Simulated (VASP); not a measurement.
## Lu: single point with LDA

The system is Lu.

```
CELL_PARAMETERS angstrom
0.00000 1.97310 1.97310
1.97310 0.00000 1.97310
1.97310 1.97310 0.00000
ATOMIC_POSITIONS crystal
Lu 0.00000 0.00000 0.00000
```

This isn't the form of Lu at room conditions, which is hcp.

- Program: VASP 6.6.1
- Task: single point
- Functional: LDA
- Potentials or basis: VASP PAW PBE potentials, release 64 (Lu)
- Cutoff: 600 eV
- k mesh: 17 × 17 × 17
- Occupations: fermi-dirac, width 0.1 eV
- Spin: no spin polarisation
- Dipole correction: no
- Further INCAR settings: ALGO = Normal; EDIFF = 1e-06; NBANDS = 18

| Quantity | Value |
| --- | --- |
| Pressure | 68.2 GPa |
| Band gap on the k mesh | zero (an odd number of electrons rules out a gap without spin polarisation) |

Levels at points of the mesh, in eV from the Fermi level:
```csv
k point,band 10,band 11,band 12,band 13,band 14,band 15
"(0.00, 0.00, 0.00)",-4.34,-4.34,-4.34,2.58,2.58,2.58
```

It took 42 s on 1 thread of Intel Xeon 8481C, with other jobs on the host, peak memory 0.19 GiB.

Caveat: the cell stands under pressure; the PAW data sets were made with another functional, which shifts forces and pressure a little; spin-orbit coupling is left out, which moves the levels of the heavy elements.
